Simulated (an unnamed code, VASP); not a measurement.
**Two plane-wave programs on SrMg**

Contents of INCAR:

```
PREC = Accurate ; ENCUT = 600
EDIFF = 1E-6 ; ISMEAR = 1
SIGMA = 0.05 ; LREAL = F
LASPH = T ; NELM = 120
ALGO = Normal ; ISIF = 2
LWAVE = F ; LCHARG = T
LELF = T ; LVHAR = T
NBANDS = 13 ; GGA_COMPAT = F
```

The input KPOINTS:

```
Automatic mesh
0
Gamma
  8 8 5
```

Contents of POSCAR:

```
SrMg
1.0
    4.0516740000      0.0000000000      0.0000000000
   -2.0258370000      3.5088526119      0.0000000000
    0.0000000000      0.0000000000      5.5893800000
Sr Mg
1 1
Direct
    0.0000000000      0.0000000000      0.0000000000
    0.6666666667      0.3333333333      0.5000000000
```

Input for the unnamed code:

```yaml
crystal:
  lattice:
    a: 4.051674
    b: 4.051674
    c: 5.58938
    alpha: 90.0
    beta: 90.0
    gamma: 120.0
  space_group: 187
  atoms:
    - { symbol: Sr, position: [0.0, 0.0, 0.0] }
    - { symbol: Mg, position: [0.6666666666666666, 0.3333333333333333, 0.5] }
kpoints:
  mp_grid:
    grid: [8, 8, 5]
hamiltonian:
  xc: lda
  pseudopotentials:
    kind: paw
scf:
  occupations:
    method: methfessel_paxton
    width: 0.05
output:
  forces: true
  stress: true
  eigenvalues: true
```

Alike in both runs: task single point; functional LDA; k mesh 8 × 8 × 5; occupations methfessel-paxton of order 1, width 0.05 eV; no spin polarisation.

|  | VASP | unnamed code |
| --- | --- | --- |
| version | VASP 6.6.1 | unnamed code |
| potentials or method | VASP PAW LDA potentials, release 64 (Sr_sv, Mg), cutoff 600 eV | plane waves, PAW |
| valence electrons in the cell | 12 | 20 |

|  | VASP | unnamed code | unnamed code less VASP |
| --- | --- | --- | --- |
| gap on the k mesh at the Fermi level (eV) | none | none | - |
| pressure (GPa) | -1.6 | -1.4 | +0.15 |
| traceless stress, the component that is largest in VASP (GPa) | -0.37 | -0.29 | +0.082 |

LDA's correlation is that of Perdew and Zunger in VASP and of Perdew and Wang (1992) in the unnamed code. A gap of «none» marks a metal or a gap that the smearing closes. VASP's potentials hold 12 valence electrons a cell and the unnamed code's 20, so a difference there can come from the potentials and not from the codes.
